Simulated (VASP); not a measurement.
# ZrO2: single point with PBEsol

**What was measured.**

From “The Role of Oxygen Vacancies in Phase Transition and the Optical Absorption Properties within Nanocrystalline ZrO2”, 2024, pmc:11173411, for a bulk crystal of ZrO2: band gap 5.83 eV (direct).

Crystal: ZrO2.

```
Zr O
1.0
     5.12760    0.00000   -0.02565
     0.00000    5.21154    0.00000
    -0.85748    0.00000    5.22561
Zr O
4 8
Direct
  0.27716 0.04327 0.20948
  0.72284 0.54327 0.29052
  0.72284 0.95673 0.79052
  0.27716 0.45673 0.70948
  0.07006 0.33661 0.34123
  0.92994 0.83661 0.15877
  0.92994 0.66339 0.65877
  0.07006 0.16339 0.84123
  0.44863 0.75773 0.47954
  0.55137 0.25773 0.02046
  0.55137 0.24227 0.52046
  0.44863 0.74227 0.97954
```

```json
{"Program": "VASP 6.6.1", "Task": "single point", "Functional": "PBEsol", "Potentials or basis": "VASP PAW PBE potentials, release 64 (Zr_sv, O)", "Cutoff": "600 eV", "k mesh": "6 × 6 × 6", "Occupations": "gaussian, width 0.02 eV", "Spin": "no spin polarisation", "Dipole correction": "no", "Further INCAR settings": "ALGO = Normal; EDIFF = 1e-06; NBANDS = 60"}
```

- Pressure: 0.3 GPa
- Largest force: 0.030 eV/Å
- Band gap on the k mesh: 3.59 eV (least direct gap 3.66 eV)

Forces in eV/Å, atoms in the order of the input:
```
Zr   0.025 -0.017  0.005
Zr  -0.025 -0.017 -0.005
Zr  -0.025  0.017 -0.005
Zr   0.025  0.017  0.005
O    0.001  0.002 -0.003
O   -0.001  0.002  0.003
O   -0.001 -0.002  0.003
O    0.001 -0.002 -0.003
O   -0.010 -0.002  0.009
O    0.010 -0.002 -0.009
O    0.010  0.002 -0.009
O   -0.010  0.002  0.009
```

Stress tensor (GPa, compression positive):
```
0.34 0.00 0.05
0.00 0.30 0.00
0.05 0.00 0.25
```

Levels at points of the mesh, in eV from the valence-band top:
| k point | band 46 | band 47 | band 48 | band 49 | band 50 | band 51 |
| --- | --- | --- | --- | --- | --- | --- |
| (0.00, 0.00, 0.00) | -0.50 | -0.18 | 0.00 | 3.98 | 4.39 | 4.68 |
| (0.50, 0.00, 0.00) | -0.59 | -0.38 | -0.08 | 3.59 | 4.55 | 4.66 |
| (0.00, 0.50, 0.00) | -0.85 | -0.41 | -0.41 | 4.49 | 4.49 | 4.93 |
| (0.50, 0.50, 0.00) | -0.93 | -0.59 | -0.59 | 4.28 | 4.28 | 4.64 |
| (0.00, 0.00, 0.50) | -0.76 | -0.45 | -0.45 | 4.23 | 4.23 | 4.54 |
| (0.50, 0.00, 0.50) | -0.92 | -0.45 | -0.45 | 3.82 | 3.82 | 4.91 |
| (0.00, 0.50, 0.50) | -0.89 | -0.62 | -0.62 | 4.34 | 4.34 | 4.52 |
| (0.50, 0.50, 0.50) | -1.04 | -0.67 | -0.67 | 4.09 | 4.09 | 4.64 |

Run time: 24 min on 1 thread of Intel Xeon 8259CL, on a shared host, peak memory 0.66 GiB.

A measured direct gap of ZrO2 is 5.83 eV (direct; quoted in “The Role of Oxygen Vacancies in Phase Transition and the Optical Absorption Properties within Nanocrystalline ZrO2”, 2024, pmc:11173411); the calculated 3.66 eV misses it by -2.17 eV. Spin-orbit coupling on Zr is left out. The value is that of PBEsol on a finite k mesh, which can miss the band edges, without temperature or zero-point motion. Semilocal functionals fall short of measured gaps as a rule.

Caveat: the PAW data sets were made with another functional, which shifts forces and pressure a little.
